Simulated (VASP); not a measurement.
Here is a VASP 6.6.1 calculation.

The input POSCAR:

```
ZnF2
1.0
    4.7186673915      0.0000000000      0.0000000000
    0.0000000000      4.7186673915      0.0000000000
    0.0000000000      0.0000000000      3.1290455511
Zn F
2 4
Direct
    0.0000000000      0.0000000000      0.0000000000
    0.5000000000      0.5000000000      0.5000000000
    0.3038666092      0.3038666092      0.0000000000
    0.1961333908      0.8038666092      0.5000000000
    0.6961333908      0.6961333908      0.0000000000
    0.8038666092      0.1961333908      0.5000000000
```

Contents of INCAR.step1:

```
ALGO = Normal
EDIFF = 1E-5
ENCUT = 660
GGA = PE
GGA_COMPAT = F
ISMEAR = 0
LASPH = T
LCHARG = F
LREAL = F
LWAVE = T
NBANDS = 35
NELM = 120
PREC = Accurate
SIGMA = 0.02
```

File INCAR.step2:

```
ALGO = Normal
EDIFF = 1E-6
ENCUT = 660
GGA_COMPAT = F
ISIF = 2
ISMEAR = 0
ISTART = 1
LASPH = T
LCHARG = F
LMIXTAU = T
LREAL = F
LWAVE = F
METAGGA = R2SCAN
NBANDS = 35
NELM = 120
PREC = Accurate
SIGMA = 0.02
```

KPOINTS

```
k-points
0
Gamma
  6 6 8
```

Potentials or basis: VASP PAW PBE potentials, release 64 (Zn, F).

The run is started by

```bash
$ cat potpaw_PBE.64/Zn/POTCAR potpaw_PBE.64/F/POTCAR > POTCAR
$ cp INCAR.step1 INCAR
$ mpirun -np 1 vasp_std > vasp.out
$ cp INCAR.step2 INCAR
$ mpirun -np 1 vasp_std > vasp.out
```

Task: What does it give for the largest force?

Result: 0.044 eV/Å.

Task: Predict the pressure.

Result: -0.4 GPa.

Task: Predict the band gap on the k mesh.

Result: 4.23 eV.

Stress tensor (GPa, compression positive):
```
-0.55  0.00  0.00
 0.00 -0.55  0.00
 0.00  0.00 -0.21
```

Caveat: the PAW data sets were made with another functional, which shifts forces and pressure a little. r2SCAN opens gaps a little over a GGA but as a rule still falls short of measured ones.

Timing: the r2SCAN single point behind this (6 atoms in its input) took 7.6 min on one MPI rank of Intel Xeon 8259CL. The host was shared with other jobs.
